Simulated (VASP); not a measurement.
# Sr (P6_3/mmc) in VASP: a series of runs

Sr is run at these levels: PBE; tasks: single point.

All numbers are computed with VASP 6.6.1; they aren't measurements. Logs are shortened: lines on timing, memory, paths and dates and some standing lists are left out, and cuts for length are marked.

## Step 1: The cell of the first run

Symmetry: P6_3/mmc, No. 194, hexagonal system. Conventional cell: a = 4.569 Å, b = 4.569 Å, c = 6.855 Å, α = 90.00°, β = 90.00°, γ = 120.00°. Within 5.7 Å of Sr (site symmetry -6m2) lie 12 Sr at 4.32 to 4.57 Å.

This isn't the form of Sr at room conditions, which is fcc.

## Step 2: Single point, PBE (61.95 Å³/atom)

Input file INCAR:

```
SYSTEM = Sr
  ALGO = Fast
  EDIFF = 1E-7
  ENCUT = 520
  GGA = PE
  ISIF = 2
  ISMEAR = 0
  LASPH = .TRUE.
  LCHARG = .FALSE.
  LREAL = .FALSE.
  LWAVE = .FALSE.
  NBANDS = 17
  NELM = 60
  PREC = Accurate
  SIGMA = 0.15
```

Input file KPOINTS:

```
k-points
0
G
  15 15 8
  0 0 0
```

Input file POSCAR:

```
Sr
1.0
    4.5685446425      0.0000000000      0.0000000000
   -2.2842723212      3.9564757187      0.0000000000
    0.0000000000      0.0000000000      6.8546443816
Sr
2
Direct
    0.3333333333      0.6666666667      0.2500000000
    0.6666666667      0.3333333333      0.7500000000
```

Potentials or basis: VASP PAW PBE potentials, release 64 (Sr_sv).

On the command line:

```console
$ cat potpaw_PBE.64/Sr_sv/POTCAR > POTCAR
$ mpirun -np 1 vasp_std > vasp.out
```

OUTCAR:

```text
SYSTEM = Sr
   EDIFF = 1E-7
   ENCUT = 520
   GGA = PE
   ISIF = 2
   ISMEAR = 0
   LASPH = .TRUE.
   LREAL = .FALSE.
   NELM = 60
   PREC = Accurate

 ion  position               nearest neighbor table
   1  0.333  0.667  0.250-   2 4.32   2 4.32   2 4.32   2 4.32   2 4.32   2 4.32
   2  0.667  0.333  0.750-   1 4.32   1 4.32   1 4.32   1 4.32   1 4.32   1 4.32

  LATTYP: Found a hexagonal cell.
 ALAT       =     4.5685446425
 C/A-ratio  =     1.5004000000

  Lattice vectors:

 A1 = (   4.5685446425,   0.0000000000,   0.0000000000)
 A2 = (  -2.2842723212,   3.9564757187,   0.0000000000)
 A3 = (   0.0000000000,   0.0000000000,   6.8546443816)

Analysis of symmetry for initial positions (statically):
=====================================================================
 Subroutine PRICEL returns:
 Original cell was already a primitive cell.

 Routine SETGRP: Setting up the symmetry group for a
 hexagonal supercell.

 Subroutine GETGRP returns: Found 24 space group operations
 (whereof 12 operations were pure point group operations)
 out of a pool of 24 trial point group operations.

The static configuration has the point symmetry D_3d.
 The point group associated with its full space group is D_6h.

Analysis of symmetry for dynamics (positions and initial velocities):
=====================================================================
 Subroutine PRICEL returns:
 Original cell was already a primitive cell.

 Routine SETGRP: Setting up the symmetry group for a
 hexagonal supercell.

 Subroutine GETGRP returns: Found 24 space group operations
 (whereof 12 operations were pure point group operations)
 out of a pool of 24 trial point group operations.

The dynamic configuration has the point symmetry D_3d.
 The point group associated with its full space group is D_6h.

 Subroutine INISYM returns: Found 24 space group operations
 (whereof 12 operations are pure point group operations),
 and found     1 'primitive' translations

----------------------------------------------------------------------------------------

                                     Primitive cell

  volume of cell :     123.9000

  direct lattice vectors                    reciprocal lattice vectors
     4.568544643  0.000000000  0.000000000     0.218888088  0.126375096  0.000000000
    -2.284272321  3.956475719  0.000000000     0.000000000  0.252750193  0.000000000
     0.000000000  0.000000000  6.854644382     0.000000000  0.000000000  0.145886489

  length of vectors
     4.568544643  4.568544642  6.854644382     0.252750193  0.252750193  0.145886489

  position of ions in fractional coordinates (direct lattice)
[... 77 lines left out ...]
   ENCUT  =  520.0 eV  38.22 Ry    6.18 a.u.   8.49  8.49 12.75*2*pi/ulx,y,z
   NELM   =     60;   NELMIN=  2; NELMDL= -5     # of ELM steps
   EDIFF  = 0.1E-06   stopping-criterion for ELM
   LREAL  =      F    real-space projection
   EDIFFG = 0.1E-05   stopping-criterion for IOM
   NSW    =      0    number of steps for IOM
   IBRION =     -1    ionic relax: 0-MD 1-quasi-New 2-CG
   NFREE  =      0    steps in history (QN), initial steepest desc. (CG)
   ISIF   =      2    stress and relaxation
   ISYM   =      2    0-nonsym 1-usesym 2-fastsym
   POTIM  = 0.5000    time-step for ionic-motion
   TEBEG  =    0.0;   TEEND  =   0.0 temperature during run
   PSTRESS=    0.0 pullay stress
   NELECT =      20.0000    total number of electrons
   NUPDOWN=      -1.0000    fix difference up-down
   EMIN   =  10.00;   EMAX   =-10.00  energy-range for DOS
   EFERMI =   0.00;   METHOD = LEGACY
   ISMEAR =     0;   SIGMA  =   0.15  broadening in eV -4-tet -1-fermi 0-gaus
   EFERMI_NEDOS =   21; number of points for ismear=-14 and -15
   IALGO  =     68    algorithm
   IMIX   =      4    mixing-type and parameters
     AMIX     =   0.40;   BMIX     =  1.00
     AMIX_MAG =   1.60;   BMIX_MAG =  1.00
  volume/ion in A,a.u.               =      61.95       418.06
  Fermi-wavevector in a.u.,A,eV,Ry     =   0.891376  1.684457 10.810531  0.794552
  Thomas-Fermi vector in A             =   2.013188
   LORBIT       =      0    0 simple, 1 ext, 2 COOP (PROOUT), +10 PAW based schemes
   GGA     = PE    functional components
   LHFCALC =     F    Hartree Fock is set to
   AEXX    =    0.0000 exact exchange contribution
   IVDW    =     0    specifies the selected vdW correction
   LEPSILON=     F    determine dielectric tensor
   LRPA    =     F    only Hartree local field effects (RPA)
 non-spin polarized calculation
 RMM-DIIS sequential band-by-band and
 Gauss-broadening in eV      SIGMA  =   0.15
  energy-cutoff  :      520.00
  volume of cell :      123.90
 maximum number of plane-waves:      3373
 NGX is ok and might be reduce to    36

 number of electron      19.9999999 magnetization

 Free energy of the ion-electron system (eV)
  ---------------------------------------------------
  ext. energy  EPLUGINS =         0.00000000
  ---------------------------------------------------
  free energy    TOTEN  =        -3.20374094 eV

  energy without entropy =       -3.17492585  energy(sigma->0) =       -3.18933340

 E-fermi :   1.2135     XC(G=0):  -6.9976

 val. band max:        1.2107262837   @ k =   0.2667   0.2667   0.0000
 cond. band min:       1.2248977313   @ k =   0.2667   0.0667   0.0000
 fundamental gap:      0.0141714476
 Fermi energy:         1.2135291098

 k-point     1 :       0.0000    0.0000    0.0000
  band No.  band energies     occupation
      1     -35.6608      2.00000
      2     -35.6495      2.00000
      3     -17.7111      2.00000
      4     -17.5929      2.00000
      5     -17.5929      2.00000
      6     -17.5646      2.00000
[... 457 lines left out ...]
      4     -17.6400      2.00000
      5     -17.6302      2.00000
      6     -17.6272      2.00000
[... 9 lines left out ...]
     16       4.2833      0.00000
     17       5.2925      0.00000

 [... further k-points ...]
[... 5 lines left out ...]
  --------------------------------------------------------------------------------------
  -------------------------------------------------------------------------------------
  Total       -1.1347324     -1.1347324     -0.1302687     -0.0000000      0.0000000      0.0000000
  in kB      -14.6734668    -14.6734668     -1.6845328     -0.0000000      0.0000000      0.0000000
  external PRESSURE =     -10.3438221 kB  Pullay stress =       0.0000000 kB

 VOLUME and BASIS-vectors are now :
 -----------------------------------------------------------------------------
  energy-cutoff  :      520.00
  volume of cell :      123.90
      direct lattice vectors                 reciprocal lattice vectors
     4.568544643  0.000000000  0.000000000     0.218888088  0.126375096  0.000000000
    -2.284272321  3.956475719  0.000000000     0.000000000  0.252750193  0.000000000
     0.000000000  0.000000000  6.854644382     0.000000000  0.000000000  0.145886489

 POSITION                                       TOTAL-FORCE (eV/Angst)
 -----------------------------------------------------------------------------------
     -0.00000      2.63765      1.71366         0.000000     -0.000000      0.000000
      2.28427      1.31883      5.14098        -0.000000      0.000000      0.000000
 -----------------------------------------------------------------------------------
    total drift:                                0.000000     -0.000000      0.000000

  FREE ENERGIE OF THE ION-ELECTRON SYSTEM (eV)
  ---------------------------------------------------
  free  energy   TOTEN  =        -3.2037409416 eV

  energy  without entropy=       -3.1749258533  energy(sigma->0) =       -3.18933340
```

stdout:

```text
POSCAR found type information on POSCAR Sr
 POSCAR found :  1 types and       2 ions
[... 34 lines left out ...]
 num prob  num prob  num prob  num prob  num prob  num prob  num prob  num prob  num prob  num prob  num prob  num prob  num prob  num prob  num prob  num prob  num prob  num prob  num prob  num prob  num prob  num prob  num prob  num prob  num prob  num prob  num prob  num prob  num prob  num prob  num prob WARNING in EDDRMM: call to ZHEGV failed, returncode =   6  3     12
 num prob  num prob WARNING in EDDRMM: call to ZHEGV failed, returncode =   6  3     13
 num prob  num prob  num prob  num prob  num prob  num prob  num prob  num prob  num prob  num prob  num prob  num prob  num prob  num prob WARNING in EDDRMM: call to ZHEGV failed, returncode =   6  3     11
 num prob  num prob  num prob  num prob  num prob  num prob  num prob  num prob  num prob  num prob  num prob  num prob RMM:  18    -0.320374094161E+01   -0.79299E-07   -0.15065E-07  4485   0.150E-03
```

Run time: 3.4 min. Hardware: 1 thread of AMD EPYC 9R45 (Zen 5), shared host; peak memory 0.38 GiB.

What came out:

```
Free energy            : -3.2037 eV
Pressure               : -1.0 GPa
Band gap on the k mesh : zero (bands 10 and 11 overlap by 0.36 eV)
```

Stress tensor (GPa, compression positive):
```
-1.47  0.00  0.00
 0.00 -1.47  0.00
 0.00  0.00 -0.17
```

Levels at points of the mesh, in eV from the Fermi level:
```tsv
k point	band 6	band 7	band 8	band 9	band 10	band 11	band 12	band 13	band 14	band 15
(0.00, 0.00, 0.00)	-18.78	-18.78	-18.77	-3.48	-0.85	0.24	2.05	2.05	2.51	2.51
(0.00, 0.00, 0.50)	-18.79	-18.79	-18.79	-2.52	-2.52	1.48	1.48	1.98	1.98	1.98
```

## Step 3: Single point, PBE (61.95 Å³/atom)

Input file INCAR:

```
ALGO     = Fast           # electronic algorithm
EDIFF    = 1E-6           # SCF threshold, eV
ENCUT    = 520            # plane-wave cutoff, eV
GGA      = PE             # functional
ISIF     = 2              # what is computed and relaxed
ISMEAR   = 0              # smearing method
LASPH    = True           # aspherical terms in the spheres
LCHARG   = True           # write CHGCAR
LELF     = True           # ELF
LREAL    = False          # projectors in reciprocal space
LVHAR    = True         
LWAVE    = False          # write WAVECAR
NBANDS   = 17             # bands
NELM     = 80             # most SCF steps
PREC     = Accurate       # precision mode
SIGMA    = 0.15           # smearing width, eV
```

Input file KPOINTS:

```
k-points
0
Gamma
  15 15 8
```

Input file POSCAR:

```
Sr
1.0
    4.2996268464      0.0000000000      0.0000000000
   -2.1498134232      3.7235860757      0.0000000000
    0.0000000000      0.0000000000      7.7388983608
Sr
2
Direct
    0.3333333333      0.6666666667      0.2500000000
    0.6666666667      0.3333333333      0.7500000000
```

Potentials or basis: VASP PAW PBE potentials, release 64 (Sr_sv).

On the command line:

```console
$ cat potpaw_PBE.64/Sr_sv/POTCAR > POTCAR
$ mpirun -np 1 vasp_std > vasp.out
```

OUTCAR:

```text
EDIFF = 1E-6
   ENCUT = 520
   GGA = PE
   ISIF = 2
   ISMEAR = 0
   LASPH = True
   LREAL = False
   NELM = 80
   PREC = Accurate

 ion  position               nearest neighbor table
   1  0.333  0.667  0.250-   2 4.60   2 4.60   2 4.60   2 4.60   2 4.60   2 4.60
   2  0.667  0.333  0.750-   1 4.60   1 4.60   1 4.60   1 4.60   1 4.60   1 4.60

  LATTYP: Found a hexagonal cell.
 ALAT       =     4.2996268464
 C/A-ratio  =     1.7999000000

  Lattice vectors:

 A1 = (   4.2996268464,   0.0000000000,   0.0000000000)
[... 653 lines left out ...]
      4     -17.6840      2.00000
      5     -17.6398      2.00000
      6     -17.6251      2.00000
[... 9 lines left out ...]
     16       4.3986      0.00000
     17       4.4306      0.00000

 [... further k-points ...]
[... 5 lines left out ...]
  --------------------------------------------------------------------------------------
  -------------------------------------------------------------------------------------
  Total       -0.3739772     -0.3739772     -1.6711120      0.0000000      0.0000000      0.0000000
  in kB       -4.8359785     -4.8359785    -21.6095055      0.0000000      0.0000000      0.0000000
  external PRESSURE =     -10.4271541 kB  Pullay stress =       0.0000000 kB

 VOLUME and BASIS-vectors are now :
 -----------------------------------------------------------------------------
  energy-cutoff  :      520.00
  volume of cell :      123.90
      direct lattice vectors                 reciprocal lattice vectors
     4.299626846  0.000000000  0.000000000     0.232578323  0.134279157  0.000000000
    -2.149813423  3.723586076  0.000000000     0.000000000  0.268558314  0.000000000
     0.000000000  0.000000000  7.738898361     0.000000000  0.000000000  0.129217358

 POSITION                                       TOTAL-FORCE (eV/Angst)
 -----------------------------------------------------------------------------------
     -0.00000      2.48239      1.93472        -0.000000     -0.000000      0.000000
      2.14981      1.24120      5.80417         0.000000      0.000000      0.000000
 -----------------------------------------------------------------------------------
    total drift:                               -0.000000      0.000000     -0.000000

  FREE ENERGIE OF THE ION-ELECTRON SYSTEM (eV)
  ---------------------------------------------------
  free  energy   TOTEN  =        -3.1945092262 eV

  energy  without entropy=       -3.1691695584  energy(sigma->0) =       -3.18183939
```

OSZICAR:

```text
N       E                     dE             d eps       ncg     rms          rms(c)
DAV:   1     0.109129649673E+03    0.10913E+03   -0.92010E+03  4598   0.968E+02
DAV:   2     0.571917109605E+01   -0.10341E+03   -0.10183E+03  5907   0.224E+02
DAV:   3    -0.290809504809E+01   -0.86273E+01   -0.86027E+01  8321   0.465E+01
DAV:   4    -0.317554942156E+01   -0.26745E+00   -0.26722E+00  6420   0.711E+00
DAV:   5    -0.318198553715E+01   -0.64361E-02   -0.64353E-02  7466   0.842E-01    0.146E+01
RMM:   6    -0.318933436153E+01   -0.73488E-02   -0.13971E-02  4919   0.124E+00    0.825E+00
RMM:   7    -0.319409527176E+01   -0.47609E-02   -0.27281E-02  5049   0.180E+00    0.415E-01
RMM:   8    -0.319430524630E+01   -0.20997E-03   -0.49210E-03  6127   0.498E-01    0.831E-02
RMM:   9    -0.319446416007E+01   -0.15891E-03   -0.11813E-03  7455   0.143E-01    0.539E-02
RMM:  10    -0.319449712045E+01   -0.32960E-04   -0.19617E-04  7402   0.521E-02    0.289E-02
RMM:  11    -0.319450744027E+01   -0.10320E-04   -0.55112E-05  7318   0.289E-02    0.110E-02
RMM:  12    -0.319450823998E+01   -0.79972E-06   -0.21566E-05  6469   0.145E-02    0.114E-02
RMM:  13    -0.319450922620E+01   -0.98621E-06   -0.48937E-06  5903   0.107E-02
   1 F= -.31945092E+01 E0= -.31818394E+01  d E =-.253397E-01
```

It took 2.3 min on 1 thread of AMD EPYC 9R45 (Zen 5), shared host; peak memory 0.37 GiB.

What came out:

```
Free energy            : -3.1945 eV
Pressure               : -1.0 GPa
Band gap on the k mesh : zero (bands 10 and 11 overlap by 0.58 eV)
```

Levels at points of the mesh, in eV from the Fermi level:
```tsv
k point	band 7	band 8	band 9	band 10	band 11	band 12	band 13	band 14
(0.00, 0.00, 0.00)	-18.74	-18.74	-3.44	-1.37	-0.32	1.76	2.29	2.29
(0.00, 0.00, 0.50)	-18.75	-18.75	-2.71	-2.71	0.92	0.92	2.33	2.33
```
